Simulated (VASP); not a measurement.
# Hf3SnS8 (P3m1) in VASP: relaxation of cell and atoms with PBE

Aim: the relaxation of cell and atoms of Hf3SnS8 with PBE.

Everything below comes from runs of VASP 6.6.1. Logs are shortened: lines on timing, memory, paths and dates and some standing lists are left out, and cuts for length are marked.

### 1 The cell of the first run

It takes space group P3m1 (No. 156, trigonal). Conventional cell: a = 3.668 Å, b = 3.668 Å, c = 26.759 Å, α = 90.00°, β = 90.00°, γ = 120.00°. Hf (site symmetry 3m) has 6 S at 2.56 Å within 3.4 Å. Hf (site symmetry 3m) has 6 S at 2.56 Å within 3.4 Å. Within 3.4 Å of Hf (site symmetry 3m) lie 6 S at 2.56 Å. Within 3.4 Å of Sn (site symmetry 3m) lie 6 S at 2.59 Å. Within 3.4 Å of S (site symmetry 3m) lie 3 Hf at 2.56 Å. Within 3.4 Å of S (site symmetry 3m) lie 3 Sn at 2.59 Å. S (site symmetry 3m) has 3 Hf at 2.56 Å within 3.4 Å. S (site symmetry 3m) has 3 Hf at 2.56 Å within 3.4 Å.

### 2 Relaxation of cell and atoms, PBE

Input file INCAR:

```
SYSTEM = Hf3SnS8
PREC = Accurate ; ENCUT = 520
EDIFF = 1E-7 ; ISMEAR = 0
SIGMA = 0.02 ; LREAL = .FALSE.
LASPH = .TRUE. ; NELM = 120
ALGO = Normal ; ISIF = 3
LWAVE = .FALSE. ; LCHARG = .FALSE.
GGA = PE ; IBRION = 2
NSW = 100 ; EDIFFG = -0.01
GGA_COMPAT = .FALSE. ; NELMIN = 4
KPAR = 8
```

Input file KPOINTS:

```
Automatic mesh
0
G
  12 12 1
  0 0 0
```

Input file POSCAR:

```
Hf3SnS8
1.0
    3.6676117772      0.0000000000      0.0000000000
   -1.8338058886      3.1762449703      0.0000000000
    0.0000000000      0.0000000000     26.7587945632
Hf Sn S
3 1 8
Direct
    0.3333333333      0.6666666667      0.3128461397
    0.6666666667      0.3333333333      0.0638295818
    0.6666666667      0.3333333333      0.5617528245
    0.3333333333      0.6666666667      0.8116056312
    0.6666666667      0.3333333333      0.3666012242
    0.6666666667      0.3333333333      0.8672815842
    0.3333333333      0.6666666667      0.1175822156
    0.3333333333      0.6666666667      0.6155069942
    0.0000000000      0.0000000000      0.0100510130
    0.0000000000      0.0000000000      0.5079740098
    0.0000000000      0.0000000000      0.2590653171
    0.0000000000      0.0000000000      0.7559074248
```

Potentials or basis: VASP PAW PBE potentials, release 64 (Hf_pv, Sn_d, S).

Started as:

```bash
cat potpaw_PBE.64/Hf_pv/POTCAR potpaw_PBE.64/Sn_d/POTCAR potpaw_PBE.64/S/POTCAR > POTCAR
mpirun -np 8 vasp_std > vasp.out
```

OUTCAR:

```text
SYSTEM = Hf3SnS8
   PREC = Accurate
   ENCUT = 520
   EDIFF = 1E-7
   ISMEAR = 0
   LREAL = .FALSE.
   LASPH = .TRUE.
   NELM = 120
   ISIF = 3
   GGA = PE
   IBRION = 2
   NSW = 100
   EDIFFG = -0.01
   NELMIN = 4

 ion  position               nearest neighbor table
   1  0.333  0.667  0.313-   5 2.56   5 2.56   5 2.56  11 2.56  11 2.56  11 2.56
   2  0.667  0.333  0.064-   7 2.56   7 2.56   7 2.56   9 2.56   9 2.56   9 2.56
   3  0.667  0.333  0.562-   8 2.56   8 2.56   8 2.56  10 2.56  10 2.56  10 2.56
   4  0.333  0.667  0.812-   6 2.59   6 2.59   6 2.59  12 2.59  12 2.59  12 2.59
   5  0.667  0.333  0.367-   1 2.56   1 2.56   1 2.56
   6  0.667  0.333  0.867-   4 2.59   4 2.59   4 2.59
   7  0.333  0.667  0.118-   2 2.56   2 2.56   2 2.56
   8  0.333  0.667  0.616-   3 2.56   3 2.56   3 2.56
   9  0.000  0.000  0.010-   2 2.56   2 2.56   2 2.56
  10  0.000  0.000  0.508-   3 2.56   3 2.56   3 2.56
  11  0.000  0.000  0.259-   1 2.56   1 2.56   1 2.56
  12  0.000  0.000  0.756-   4 2.59   4 2.59   4 2.59

  LATTYP: Found a hexagonal cell.
 ALAT       =     3.6676117772
 C/A-ratio  =     7.2959724717

  Lattice vectors:

 A1 = (   3.6676117772,   0.0000000000,   0.0000000000)
 A2 = (  -1.8338058886,   3.1762449703,   0.0000000000)
 A3 = (   0.0000000000,   0.0000000000,  26.7587945632)

Analysis of symmetry for initial positions (statically):
=====================================================================
 Subroutine PRICEL returns:
 Original cell was already a primitive cell.

 Routine SETGRP: Setting up the symmetry group for a
 hexagonal supercell.

 Subroutine GETGRP returns: Found  6 space group operations
 (whereof  6 operations were pure point group operations)
 out of a pool of 24 trial point group operations.

The static configuration has the point symmetry C_3v.

Analysis of symmetry for dynamics (positions and initial velocities):
=====================================================================
 Subroutine PRICEL returns:
 Original cell was already a primitive cell.

 Routine SETGRP: Setting up the symmetry group for a
 hexagonal supercell.

 Subroutine GETGRP returns: Found  6 space group operations
 (whereof  6 operations were pure point group operations)
 out of a pool of 24 trial point group operations.

The dynamic configuration has the point symmetry C_3v.

 Subroutine INISYM returns: Found  6 space group operations
 (whereof  6 operations are pure point group operations),
 and found     1 'primitive' translations

----------------------------------------------------------------------------------------

                                     Primitive cell

  volume of cell :     311.7194

  direct lattice vectors                    reciprocal lattice vectors
     3.667611777  0.000000000  0.000000000     0.272656993  0.157418589  0.000000000
    -1.833805889  3.176244970  0.000000000     0.000000000  0.314837177  0.000000000
     0.000000000  0.000000000 26.758794563     0.000000000  0.000000000  0.037370891

  length of vectors
     3.667611777  3.667611777 26.758794563     0.314837177  0.314837177  0.037370891

  position of ions in fractional coordinates (direct lattice)
     0.333333333  0.666666667  0.312846140
     0.666666667  0.333333333  0.063829582
     0.666666667  0.333333333  0.561752824
     0.333333333  0.666666667  0.811605631
     0.666666667  0.333333333  0.366601224
     0.666666667  0.333333333  0.867281584
     0.333333333  0.666666667  0.117582216
     0.333333333  0.666666667  0.615506994
     0.000000000  0.000000000  0.010051013
     0.000000000  0.000000000  0.507974010
     0.000000000  0.000000000  0.259065317
     0.000000000  0.000000000  0.755907425

  ion indices of the primitive-cell ions
   primitive index   ion index
                 1           1
                 2           2
                 3           3
                 4           4
                 5           5
                 6           6
                 7           7
                 8           8
                 9           9
                10          10
                11          11
                12          12

----------------------------------------------------------------------------------------

 KPOINTS: Automatic mesh

Automatic generation of k-mesh.
 Grid dimensions read from file:
 generate k-points for:   12   12    1

 Generating k-lattice:

  Cartesian coordinates                     Fractional coordinates (reciprocal lattice)
     0.022721416  0.013118216  0.000000000     0.083333333 -0.000000000  0.000000000
     0.000000000  0.026236431  0.000000000     0.000000000  0.083333333  0.000000000
     0.000000000  0.000000000  0.037370891     0.000000000  0.000000000  1.000000000

  Length of vectors
     0.026236431  0.026236431  0.037370891

  Shift w.r.t. Gamma in fractional coordinates (k-lattice)
     0.000000000  0.000000000  0.000000000

 Subroutine IBZKPT returns following result:
 ===========================================

 Found     19 irreducible k-points:

 Following reciprocal coordinates:
            Coordinates               Weight
  0.000000  0.000000  0.000000      1.000000
  0.083333  0.000000  0.000000      6.000000
  0.166667  0.000000  0.000000      6.000000
  0.250000  0.000000  0.000000      6.000000
  0.333333 -0.000000  0.000000      6.000000
  0.416667  0.000000  0.000000      6.000000
[... 11 lines left out ...]
  0.333333  0.250000  0.000000     12.000000
  0.333333  0.333333  0.000000      2.000000
   k-points           NKPTS =     19   k-points in BZ     NKDIM =     19   number of bands    NBANDS=     55
   number of dos      NEDOS =    301   number of ions     NIONS =     12
   total plane-waves  NPLWV = 156800
   dimension x,y,z NGX =    28 NGY =   28 NGZ =  200
   dimension x,y,z NGXF=    56 NGYF=   56 NGZF=  400
   ions per type =               3   1   8
   NGX,Y,Z   is equivalent  to a cutoff of  12.69, 12.69, 12.43 a.u.
   NGXF,Y,Z  is equivalent  to a cutoff of  25.38, 25.38, 24.85 a.u.
 SYSTEM =  Hf3SnS8
   PREC   = accura    normal or accurate (medium, high low for compatibility)
   ISTART =      0    job   : 0-new  1-cont  2-samecut
   ICHARG =      2    charge: 1-file 2-atom 10-const
   ISPIN  =      1    spin polarized calculation?
   LNONCOLLINEAR =      F non collinear calculations
   LSORBIT =      F    spin-orbit coupling
   LASPH  =      T    aspherical Exc in radial PAW
   ENCUT  =  520.0 eV  38.22 Ry    6.18 a.u.   6.82  6.82 49.75*2*pi/ulx,y,z
   NELM   =    120;   NELMIN=  4; NELMDL= -5     # of ELM steps
   EDIFF  = 0.1E-06   stopping-criterion for ELM
   LREAL  =      F    real-space projection
   EDIFFG = -.1E-01   stopping-criterion for IOM
   NSW    =    100    number of steps for IOM
   IBRION =      2    ionic relax: 0-MD 1-quasi-New 2-CG
   NFREE  =      1    steps in history (QN), initial steepest desc. (CG)
   ISIF   =      3    stress and relaxation
   ISYM   =      2    0-nonsym 1-usesym 2-fastsym
   POTIM  = 0.5000    time-step for ionic-motion
   TEBEG  =    0.0;   TEEND  =   0.0 temperature during run
   PSTRESS=    0.0 pullay stress
   NELECT =      92.0000    total number of electrons
   NUPDOWN=      -1.0000    fix difference up-down
   EMIN   =  10.00;   EMAX   =-10.00  energy-range for DOS
   EFERMI =   0.00;   METHOD = LEGACY
   ISMEAR =     0;   SIGMA  =   0.02  broadening in eV -4-tet -1-fermi 0-gaus
   EFERMI_NEDOS =   21; number of points for ismear=-14 and -15
   IALGO  =     38    algorithm
   IMIX   =      4    mixing-type and parameters
     AMIX     =   0.40;   BMIX     =  1.00
     AMIX_MAG =   1.60;   BMIX_MAG =  1.00
  volume/ion in A,a.u.               =      25.98       175.30
  Fermi-wavevector in a.u.,A,eV,Ry     =   1.089974  2.059752 16.164311  1.188043
  Thomas-Fermi vector in A             =   2.226189
   LORBIT       =      0    0 simple, 1 ext, 2 COOP (PROOUT), +10 PAW based schemes
   GGA     = PE    functional components
   LHFCALC =     F    Hartree Fock is set to
   AEXX    =    0.0000 exact exchange contribution
   IVDW    =     0    specifies the selected vdW correction
   LEPSILON=     F    determine dielectric tensor
   LRPA    =     F    only Hartree local field effects (RPA)
 conjugate gradient relaxation of ions
 non-spin polarized calculation
 Gauss-broadening in eV      SIGMA  =   0.02
  energy-cutoff  :      520.00
  volume of cell :      311.72
 maximum number of plane-waves:      8445
 NGX is ok and might be reduce to    28

--------------------------------------- Ionic step        1  -------------------------------------------

 number of electron      91.9999996 magnetization

 Free energy of the ion-electron system (eV)
  ---------------------------------------------------
  ext. energy  EPLUGINS =         0.00000000
  ---------------------------------------------------
  free energy    TOTEN  =       -82.00112406 eV

  energy without entropy =      -82.00112406  energy(sigma->0) =      -82.00112406

------------------------ aborting loop because EDIFF is reached ----------------------------------------

  FORCE on cell =-STRESS in cart. coord.  units (eV):
  Direction    XX          YY          ZZ          XY          YZ          ZX
  --------------------------------------------------------------------------------------
  -------------------------------------------------------------------------------------
  Total       -1.0715117     -1.0715117     -0.4535335     -0.0000000      0.0000000      0.0000000
  in kB       -5.5073615     -5.5073615     -2.3310742     -0.0000000      0.0000000      0.0000000
  external PRESSURE =      -4.4485991 kB  Pullay stress =       0.0000000 kB
[... 307 lines left out ...]
  energy  without entropy=      -82.0043340036  energy(sigma->0) =      -82.00433400

--------------------------------------- Ionic step        8  -------------------------------------------

 number of electron      91.9999995 magnetization

 Free energy of the ion-electron system (eV)
  ---------------------------------------------------
  ext. energy  EPLUGINS =         0.00000000
  ---------------------------------------------------
  free energy    TOTEN  =       -82.00437646 eV

  energy without entropy =      -82.00437646  energy(sigma->0) =      -82.00437646

 E-fermi :   2.4253     XC(G=0):  -8.7642

 val. band max:        2.2452048160   @ k =   0.0000   0.0000   0.0000
 cond. band min:       3.4643445840   @ k =   0.5000   0.0000   0.0000
 fundamental gap:      1.2191397679
 Fermi energy:         2.4253461069

 k-point     1 :       0.0000    0.0000    0.0000
  band No.  band energies     occupation
      1     -28.4268      2.00000
      2     -28.4261      2.00000
      3     -28.4249      2.00000
      4     -28.3174      2.00000
      5     -28.3174      2.00000
      6     -28.3166      2.00000
[... 1130 lines left out ...]
  FREE ENERGIE OF THE ION-ELECTRON SYSTEM (eV)
  ---------------------------------------------------
  free  energy   TOTEN  =       -82.0043764610 eV

  energy  without entropy=      -82.0043764610  energy(sigma->0) =      -82.00437646

 reached required accuracy - stopping structural energy minimisation
```

Wall time 5.1 min (8 MPI ranks of Intel Xeon Platinum 8488C (Sapphire Rapids), shared host); peak memory 0.61 GiB.

What came out:

```
Free energy                           : -82.0044 eV
Relaxed volume                        : 25.85 Å³/atom
Relaxed cell                          : a = 3.657 Å, b = 3.657 Å, c = 26.789 Å, α = 90.00°, β = 90.00°, γ = 120.00°
Space group after relaxing (to 0.1 Å) : P3m1 (No. 156)
Energy gained by relaxing             : 0.3 meV/atom
Ionic steps                           : 8
Pressure after relaxing               : 0.0 GPa
Largest force after relaxing          : 0.010 eV/Å
Band gap on the k mesh                : 1.22 eV (least direct gap 1.80 eV)
```

Forces on the atoms (eV/Å):
```
Hf   0.000  0.000  0.000
Hf   0.000  0.000  0.000
Hf   0.000  0.000  0.000
Sn   0.000  0.000  0.000
S    0.000  0.000 -0.007
S    0.000  0.000 -0.009
S    0.000  0.000 -0.007
S    0.000  0.000 -0.007
S    0.000  0.000  0.007
S    0.000  0.000  0.007
S    0.000  0.000  0.007
S    0.000  0.000  0.010
```

The path:
| step | energy change (eV) | largest force (eV/Å) | pressure (GPa) | volume (Å³) |
| --- | --- | --- | --- | --- |
| 1 | 0.0000 | 0.0677 | -0.44 | 311.72 |
| 2 | 0.0004 | 0.0862 | 0.54 | 308.48 |
| 3 | -0.0028 | 0.0334 | 0.03 | 310.14 |
| 4 | -0.0028 | 0.0324 | 0.02 | 310.17 |
| 5 | -0.0031 | 0.0072 | 0.01 | 310.18 |
| 6 | -0.0032 | 0.0102 | 0.00 | 310.19 |
| 7 | -0.0032 | 0.0110 | 0.00 | 310.19 |
| 8 | -0.0033 | 0.0098 | 0.02 | 310.22 |

Final structure:
```yaml
crystal:
  lattice:
    - [3.65671, 0.00000, 0.00000]
    - [-1.82835, 3.16680, 0.00000]
    - [0.00000, 0.00000, 26.78949]
  atoms:
    - { symbol: Hf, position: [0.33333, 0.66667, 0.31284] }
    - { symbol: Hf, position: [0.66667, 0.33333, 0.06382] }
    - { symbol: Hf, position: [0.66667, 0.33333, 0.56175] }
    - { symbol: Sn, position: [0.33333, 0.66667, 0.81160] }
    - { symbol: S, position: [0.66667, 0.33333, 0.36654] }
    - { symbol: S, position: [0.66667, 0.33333, 0.86735] }
    - { symbol: S, position: [0.33333, 0.66667, 0.11752] }
    - { symbol: S, position: [0.33333, 0.66667, 0.61545] }
    - { symbol: S, position: [0.00000, 0.00000, 0.01012] }
    - { symbol: S, position: [0.00000, 0.00000, 0.50804] }
    - { symbol: S, position: [0.00000, 0.00000, 0.25913] }
    - { symbol: S, position: [0.00000, 0.00000, 0.75585] }
```

Levels at points of the mesh, in eV from the valence-band top:
```
           k point  band 44  band 45  band 46  band 47  band 48  band 49
(0.00, 0.00, 0.00)    -0.01     0.00     0.00     2.09     2.09     2.09
(0.50, 0.00, 0.00)    -1.03    -0.84    -0.58     1.22     1.34     1.34
```

Caveat: spin-orbit coupling is left out, which moves the levels of the heavy elements; this functional lacks dispersion, which binds layers or chains, so the pressure and a relaxed spacing across them are unreliable. A k mesh can miss the band edges.
